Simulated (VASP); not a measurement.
# GaN in VASP: relaxation of the atoms with PBE

Aim: the relaxation of the atoms of GaN with PBE.

All numbers are computed with VASP 6.6.1; they aren't measurements. Logs are shortened: lines on timing, memory, paths and dates and some standing lists are left out, and cuts for length are marked.

## 1. The cell of the first run

The cell holds a slab with vacuum, 12 atoms: a = 3.218 Å, b = 3.218 Å, c = 28.754 Å, α = 90.00°, β = 90.00°, γ = 120.00°.

## 2. Relaxation of the atoms, PBE

Contents of INCAR:

```
SYSTEM = GaN
PREC     = Accurate       ! precision mode
ENCUT    = 520            ! plane-wave cutoff, eV
EDIFF    = 1E-6           ! SCF threshold, eV
ISMEAR   = 0              ! smearing method
SIGMA    = 0.05           ! smearing width, eV
LREAL    = .False.        ! projectors in reciprocal space
LASPH    = .True.         ! aspherical terms in the spheres
NELM     = 100            ! most SCF steps
ALGO     = Normal         ! electronic algorithm
ISIF     = 2              ! what is computed and relaxed
LWAVE    = .False.        ! write WAVECAR
LCHARG   = .False.        ! write CHGCAR
LDIPOL   = .True.       
IDIPOL   = 3            
DIPOL    = 0.5 0.5 0.500
GGA      = PE             ! functional
IBRION   = 2              ! ionic algorithm
NSW      = 80             ! ionic steps
EDIFFG   = -0.02          ! ionic threshold
KPAR     = 4
```

Contents of KPOINTS:

```
regular mesh
0
Gamma
  9 9 1
  0 0 0
```

Contents of POSCAR:

```
GaN
1.0
    3.2184289160      0.0000000000      0.0000000000
   -1.6092144580      2.7872412015      0.0000000000
    0.0000000000      0.0000000000     28.7538498141
N Ga
6 6
Direct
    0.3333333333      0.6666666667      0.2608346377
    0.6666666667      0.3333333333      0.3520055680
    0.3333333333      0.6666666667      0.4431764983
    0.6666666667      0.3333333333      0.5343474286
    0.3333333333      0.6666666667      0.6255183588
    0.6666666667      0.3333333333      0.7166892891
    0.6666666667      0.3333333333      0.2833107109
    0.3333333333      0.6666666667      0.3744816412
    0.6666666667      0.3333333333      0.4656525714
    0.3333333333      0.6666666667      0.5568235017
    0.6666666667      0.3333333333      0.6479944320
    0.3333333333      0.6666666667      0.7391653623
```

Potentials or basis: VASP PAW PBE potentials, release 64 (N, Ga_d).

The run is started by

```bash
$ cat potpaw_PBE.64/N/POTCAR potpaw_PBE.64/Ga_d/POTCAR > POTCAR
$ mpirun -np 4 vasp_std > vasp.out
```

OUTCAR:

```text
SYSTEM = GaN
   PREC = Accurate
   ENCUT = 520
   EDIFF = 1E-6
   ISMEAR = 0
   LREAL = .False.
   LASPH = .True.
   NELM = 100
   ISIF = 2
   GGA = PE
   IBRION = 2
   NSW = 80
   EDIFFG = -0.02

 ion  position               nearest neighbor table
   1  0.333  0.667  0.261-   7 1.97   7 1.97   7 1.97
   2  0.667  0.333  0.352-   8 1.97   8 1.97   8 1.97   7 1.98
   3  0.333  0.667  0.443-   9 1.97   9 1.97   9 1.97   8 1.98
   4  0.667  0.333  0.534-  10 1.97  10 1.97  10 1.97   9 1.98
   5  0.333  0.667  0.626-  11 1.97  11 1.97  11 1.97  10 1.98
   6  0.667  0.333  0.717-  12 1.97  12 1.97  12 1.97  11 1.98
   7  0.667  0.333  0.283-   1 1.97   1 1.97   1 1.97   2 1.98
   8  0.333  0.667  0.374-   2 1.97   2 1.97   2 1.97   3 1.98
   9  0.667  0.333  0.466-   3 1.97   3 1.97   3 1.97   4 1.98
  10  0.333  0.667  0.557-   4 1.97   4 1.97   4 1.97   5 1.98
  11  0.667  0.333  0.648-   5 1.97   5 1.97   5 1.97   6 1.98
  12  0.333  0.667  0.739-   6 1.97   6 1.97   6 1.97

  LATTYP: Found a hexagonal cell.
 ALAT       =     3.2184289160
 C/A-ratio  =     8.9341261108

  Lattice vectors:

 A1 = (   3.2184289160,   0.0000000000,   0.0000000000)
 A2 = (  -1.6092144580,   2.7872412015,   0.0000000000)
 A3 = (   0.0000000000,   0.0000000000,  28.7538498141)

Analysis of symmetry for initial positions (statically):
=====================================================================
 Subroutine PRICEL returns:
 Original cell was already a primitive cell.

 Routine SETGRP: Setting up the symmetry group for a
 hexagonal supercell.

 Subroutine GETGRP returns: Found  6 space group operations
 (whereof  6 operations were pure point group operations)
 out of a pool of 24 trial point group operations.

The static configuration has the point symmetry C_3v.

Analysis of symmetry for dynamics (positions and initial velocities):
=====================================================================
 Subroutine PRICEL returns:
 Original cell was already a primitive cell.

 Routine SETGRP: Setting up the symmetry group for a
 hexagonal supercell.

 Subroutine GETGRP returns: Found  6 space group operations
 (whereof  6 operations were pure point group operations)
 out of a pool of 24 trial point group operations.

The dynamic configuration has the point symmetry C_3v.

 Subroutine INISYM returns: Found  6 space group operations
 (whereof  6 operations are pure point group operations),
 and found     1 'primitive' translations

----------------------------------------------------------------------------------------

                                     Primitive cell

  volume of cell :     257.9375

  direct lattice vectors                    reciprocal lattice vectors
     3.218428916  0.000000000  0.000000000     0.310710606  0.179388852  0.000000000
    -1.609214458  2.787241202  0.000000000     0.000000000  0.358777704  0.000000000
     0.000000000  0.000000000 28.753849814     0.000000000  0.000000000  0.034777952

  length of vectors
     3.218428916  3.218428916 28.753849814     0.358777704  0.358777704  0.034777952

  position of ions in fractional coordinates (direct lattice)
     0.333333333  0.666666667  0.260834638
     0.666666667  0.333333333  0.352005568
     0.333333333  0.666666667  0.443176498
     0.666666667  0.333333333  0.534347429
     0.333333333  0.666666667  0.625518359
     0.666666667  0.333333333  0.716689289
     0.666666667  0.333333333  0.283310711
     0.333333333  0.666666667  0.374481641
     0.666666667  0.333333333  0.465652571
     0.333333333  0.666666667  0.556823502
     0.666666667  0.333333333  0.647994432
     0.333333333  0.666666667  0.739165362

  ion indices of the primitive-cell ions
   primitive index   ion index
                 1           1
                 2           2
                 3           3
                 4           4
                 5           5
[... 31 lines left out ...]

 Found     12 irreducible k-points:

 Following reciprocal coordinates:
            Coordinates               Weight
  0.000000  0.000000  0.000000      1.000000
  0.111111  0.000000  0.000000      6.000000
  0.222222  0.000000  0.000000      6.000000
  0.333333  0.000000  0.000000      6.000000
  0.444444  0.000000  0.000000      6.000000
  0.111111  0.111111  0.000000      6.000000
  0.222222  0.111111  0.000000     12.000000
  0.333333  0.111111  0.000000     12.000000
  0.444444  0.111111  0.000000      6.000000
  0.222222  0.222222  0.000000      6.000000
  0.333333  0.222222  0.000000     12.000000
  0.333333  0.333333  0.000000      2.000000
   k-points           NKPTS =     12   k-points in BZ     NKDIM =     12   number of bands    NBANDS=     64
   number of dos      NEDOS =    301   number of ions     NIONS =     12
   total plane-waves  NPLWV = 124416
   dimension x,y,z NGX =    24 NGY =   24 NGZ =  216
   dimension x,y,z NGXF=    48 NGYF=   48 NGZF=  432
   ions per type =               6   6
   NGX,Y,Z   is equivalent  to a cutoff of  12.40, 12.40, 12.49 a.u.
   NGXF,Y,Z  is equivalent  to a cutoff of  24.79, 24.79, 24.98 a.u.
 SYSTEM =  GaN
   PREC   = accura    normal or accurate (medium, high low for compatibility)
   ISTART =      0    job   : 0-new  1-cont  2-samecut
   ICHARG =      2    charge: 1-file 2-atom 10-const
   ISPIN  =      1    spin polarized calculation?
   LNONCOLLINEAR =      F non collinear calculations
   LSORBIT =      F    spin-orbit coupling
   LASPH  =      T    aspherical Exc in radial PAW
   ENCUT  =  520.0 eV  38.22 Ry    6.18 a.u.   5.98  5.98 53.46*2*pi/ulx,y,z
   NELM   =    100;   NELMIN=  2; NELMDL= -5     # of ELM steps
   EDIFF  = 0.1E-05   stopping-criterion for ELM
   LREAL  =      F    real-space projection
   EDIFFG = -.2E-01   stopping-criterion for IOM
   NSW    =     80    number of steps for IOM
   IBRION =      2    ionic relax: 0-MD 1-quasi-New 2-CG
   NFREE  =      1    steps in history (QN), initial steepest desc. (CG)
   ISIF   =      2    stress and relaxation
   ISYM   =      2    0-nonsym 1-usesym 2-fastsym
   POTIM  = 0.5000    time-step for ionic-motion
   TEBEG  =    0.0;   TEEND  =   0.0 temperature during run
   PSTRESS=    0.0 pullay stress
   NELECT =     108.0000    total number of electrons
   NUPDOWN=      -1.0000    fix difference up-down
   EMIN   =  10.00;   EMAX   =-10.00  energy-range for DOS
   EFERMI =   0.00;   METHOD = LEGACY
   ISMEAR =     0;   SIGMA  =   0.05  broadening in eV -4-tet -1-fermi 0-gaus
   EFERMI_NEDOS =   21; number of points for ismear=-14 and -15
   IALGO  =     38    algorithm
   IMIX   =      4    mixing-type and parameters
     AMIX     =   0.40;   BMIX     =  1.00
     AMIX_MAG =   1.60;   BMIX_MAG =  1.00
  volume/ion in A,a.u.               =      21.49       145.05
  Fermi-wavevector in a.u.,A,eV,Ry     =   1.224742  2.314427 20.408641  1.499993
  Thomas-Fermi vector in A             =   2.359805
   LORBIT       =      0    0 simple, 1 ext, 2 COOP (PROOUT), +10 PAW based schemes
   GGA     = PE    functional components
   LHFCALC =     F    Hartree Fock is set to
   AEXX    =    0.0000 exact exchange contribution
   IVDW    =     0    specifies the selected vdW correction
   LEPSILON=     F    determine dielectric tensor
   LRPA    =     F    only Hartree local field effects (RPA)
 conjugate gradient relaxation of ions
 non-spin polarized calculation
 Gauss-broadening in eV      SIGMA  =   0.05
  energy-cutoff  :      520.00
  volume of cell :      257.94
 maximum number of plane-waves:      7020
 NGX is ok and might be reduce to    24

 dipolmoment           0.000000      0.000000      0.073757 electrons x Angstroem

--------------------------------------- Ionic step        1  -------------------------------------------

 number of electron     107.9999943 magnetization

 Free energy of the ion-electron system (eV)
  ---------------------------------------------------
  ext. energy  EPLUGINS =         0.00000000
  ---------------------------------------------------
  free energy    TOTEN  =       -69.54503959 eV

  energy without entropy =      -69.52306218  energy(sigma->0) =      -69.53405088

------------------------ aborting loop because EDIFF is reached ----------------------------------------

  FORCE on cell =-STRESS in cart. coord.  units (eV):
  Direction    XX          YY          ZZ          XY          YZ          ZX
  --------------------------------------------------------------------------------------
  -------------------------------------------------------------------------------------
  Total       -0.7686496     -0.7686496      1.5244667      0.0000000     -0.0000000      0.0000000
  in kB       -4.7744628     -4.7744628      9.4692165      0.0000000     -0.0000000      0.0000000
  external PRESSURE =      -0.0265697 kB  Pullay stress =       0.0000000 kB
[... 119 lines left out ...]
  FREE ENERGIE OF THE ION-ELECTRON SYSTEM (eV)
  ---------------------------------------------------
  free  energy   TOTEN  =       -69.8275868904 eV

  energy  without entropy=      -69.8040114386  energy(sigma->0) =      -69.81579916

[... ionic steps 4 to 22 ...]

--------------------------------------- Ionic step       23  -------------------------------------------

 number of electron     107.9999936 magnetization

------------------------ aborting loop because EDIFF is reached ----------------------------------------
[... 87 lines left out ...]
--------------------------------------- Ionic step       25  -------------------------------------------

 number of electron     107.9999933 magnetization

 dipolmoment           0.000000      0.000000     -0.119961 electrons x Angstroem

 Free energy of the ion-electron system (eV)
  ---------------------------------------------------
  ext. energy  EPLUGINS =         0.00000000
  ---------------------------------------------------
  free energy    TOTEN  =       -69.86315402 eV

  energy without entropy =      -69.84054275  energy(sigma->0) =      -69.85184839

 E-fermi :   0.9521     XC(G=0):  -6.8864

 val. band max:        0.9512332388   @ k =   0.2222   0.1111   0.0000
 cond. band min:       0.9555945512   @ k =   0.0000   0.0000   0.0000
 fundamental gap:      0.0043613124
 Fermi energy:         0.9521480341

 k-point     1 :       0.0000    0.0000    0.0000
  band No.  band energies     occupation
      1     -16.5696      2.00000
      2     -16.0430      2.00000
      3     -15.4847      2.00000
      4     -14.9475      2.00000
      5     -14.8364      2.00000
      6     -14.8364      2.00000
[... 793 lines left out ...]
     63       7.5671      0.00000
     64       7.9178      0.00000

------------------------ aborting loop because EDIFF is reached ----------------------------------------

 vacuum level on the upper side and lower side of the slab       (xc-potential included)        -1.304         1.105

  FORCE on cell =-STRESS in cart. coord.  units (eV):
  Direction    XX          YY          ZZ          XY          YZ          ZX
  --------------------------------------------------------------------------------------
  -------------------------------------------------------------------------------------
  Total        2.5463259      2.5463259     -0.1441371      0.0000000      0.0000000      0.0000000
  in kB       15.8164892     15.8164892     -0.8953070      0.0000000      0.0000000      0.0000000
  external PRESSURE =      10.2458905 kB  Pullay stress =       0.0000000 kB
[... 27 lines left out ...]
  FREE ENERGIE OF THE ION-ELECTRON SYSTEM (eV)
  ---------------------------------------------------
  free  energy   TOTEN  =       -69.8631540207 eV

  energy  without entropy=      -69.8405427523  energy(sigma->0) =      -69.85184839

 reached required accuracy - stopping structural energy minimisation

 vacuum level on the upper side and lower side of the slab         4.726         7.185
```

Run time: 49 min. Hardware: 4 MPI ranks of AMD EPYC 7R43 (Zen 3), shared host; peak memory 0.41 GiB.

Results:

| Property | Result |
| --- | --- |
| Free energy | -69.8632 eV |
| Energy gained by relaxing | 26.5 meV/atom |
| Ionic steps | 25 |
| Largest force after relaxing | 0.009 eV/Å |
| Band gap on the k mesh | zero (bands 54 and 55 overlap by 0.06 eV) |

Forces on the atoms (eV/Å):
```
N    0.000  0.000 -0.005
N    0.000  0.000  0.003
N    0.000  0.000  0.006
N    0.000  0.000 -0.003
N    0.000  0.000 -0.003
N    0.000  0.000 -0.001
Ga   0.000  0.000  0.006
Ga   0.000  0.000  0.003
Ga   0.000  0.000  0.000
Ga   0.000  0.000 -0.009
Ga   0.000  0.000 -0.001
Ga   0.000  0.000  0.003
```

Step by step:
```csv
step,energy change (eV),largest force (eV/Å),pressure (GPa)
1,0.0000,1.8865,0.00
2,-0.2452,0.7711,0.20
3,-0.2825,0.4907,0.40
4,-0.2858,0.3584,0.47
5,-0.3029,0.1915,0.63
6,-0.3045,0.1974,0.70
7,-0.3102,0.1405,0.74
8,-0.3117,0.1521,0.79
9,-0.3148,0.0988,0.81
10,-0.3150,0.1119,0.81
11,-0.3164,0.0440,0.82
12,-0.3164,0.0581,0.82
13,-0.3170,0.0317,0.83
14,-0.3172,0.0659,0.84
15,-0.3175,0.0351,0.87
16,-0.3175,0.0343,0.87
17,-0.3177,0.0435,0.90
18,-0.3177,0.0249,0.91
19,-0.3178,0.0253,0.93
20,-0.3179,0.0261,0.95
21,-0.3179,0.0505,0.99
22,-0.3179,0.0315,0.96
23,-0.3180,0.0241,0.98
24,-0.3181,0.0211,1.02
25,-0.3181,0.0092,1.02
```

Final structure:
```
N Ga
1.0
     3.21843    0.00000    0.00000
    -1.60921    2.78724    0.00000
     0.00000    0.00000   28.75385
N Ga
6 6
Direct
  0.33333 0.66667 0.26853
  0.66667 0.33333 0.35376
  0.33333 0.66667 0.44371
  0.66667 0.33333 0.53476
  0.33333 0.66667 0.62586
  0.66667 0.33333 0.71796
  0.66667 0.33333 0.28016
  0.33333 0.66667 0.37237
  0.66667 0.33333 0.46370
  0.33333 0.66667 0.55482
  0.66667 0.33333 0.64594
  0.33333 0.66667 0.73842
```

Levels at points of the mesh, in eV from the Fermi level:
| k point | band 51 | band 52 | band 53 | band 54 | band 55 | band 56 | band 57 | band 58 |
| --- | --- | --- | --- | --- | --- | --- | --- | --- |
| (0.00, 0.00, 0.00) | -0.63 | -0.63 | -0.28 | 0.00 | 0.00 | 1.45 | 2.23 | 2.40 |
